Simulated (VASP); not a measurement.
Write the native input for VASP 6.6.1 that does the following.

* Task: single point
* Functional: r2SCAN
* Potentials or basis: VASP PAW PBE potentials, release 64 (Al, Cu)
* Cutoff: 520 eV
* k mesh: 18 × 18 × 8
* Occupations: gaussian, width 0.1 eV
* Spin: no spin polarisation
* Dipole correction: no
* Further INCAR settings: ALGO = Normal; EDIFF = 1e-06; NBANDS = 18

The system is Al3Cu.

```
CELL_PARAMETERS angstrom
2.77807 0.00000 0.00000
0.00000 2.77807 0.00000
0.00000 0.00000 7.51594
ATOMIC_POSITIONS crystal
Al 0.00000 0.00000 0.50000
Al 0.50000 0.50000 0.22337
Al 0.50000 0.50000 0.77663
Cu 0.00000 0.00000 0.00000
```

This cell differs from its parent crystal: uniaxial strain along c: -1.0 %, then relaxed in part.

The input as run:

POSCAR

```
Al3Cu
1.0
    2.7780650448      0.0000000000      0.0000000000
    0.0000000000      2.7780650448      0.0000000000
    0.0000000000      0.0000000000      7.5159444822
Al Cu
3 1
Direct
    0.0000000000      0.0000000000      0.5000000000
    0.5000000000      0.5000000000      0.2233745414
    0.5000000000      0.5000000000      0.7766254586
    0.0000000000      0.0000000000      0.0000000000
```

INCAR.step1

```
PREC = Accurate
ENCUT = 520
ISMEAR = 0
SIGMA = 0.1
LREAL = F
LASPH = T
NELM = 80
NBANDS = 18
GGA = PE
ALGO = Normal
EDIFF = 1E-4
LWAVE = T
LCHARG = F
```

INCAR.step2

```
PREC = Accurate
ENCUT = 520
EDIFF = 1E-6
ISMEAR = 0
SIGMA = 0.1
LREAL = F
LASPH = T
NELM = 80
ALGO = Normal
ISIF = 2
LWAVE = F
LCHARG = F
METAGGA = R2SCAN
LMIXTAU = T
NBANDS = 18
ISTART = 1
```

KPOINTS

```
Automatic mesh
0
Gamma
  18 18 8
```

Potentials or basis: VASP PAW PBE potentials, release 64 (Al, Cu).

Command:

```sh
$ cat potpaw_PBE.64/Al/POTCAR potpaw_PBE.64/Cu/POTCAR > POTCAR
$ cp INCAR.step1 INCAR
$ mpirun -np 1 vasp_std > vasp.out
$ cp INCAR.step2 INCAR
$ mpirun -np 1 vasp_std > vasp.out
```

Results of the run:

```
Pressure               : 0.5 GPa
Largest force          : 0.018 eV/Å
Band gap on the k mesh : zero (bands 10 and 11 overlap by 6.64 eV)
```

Caveat: the cell differs from its parent crystal (uniaxial strain along c: -1.0 %, then relaxed in part); the PAW data sets were made with another functional, which shifts forces and pressure a little.

Run time: 6.8 min on 1 thread of Intel(R) Xeon(R) 6975P-C (Granite Rapids) (shared host), peak memory 0.38 GiB.
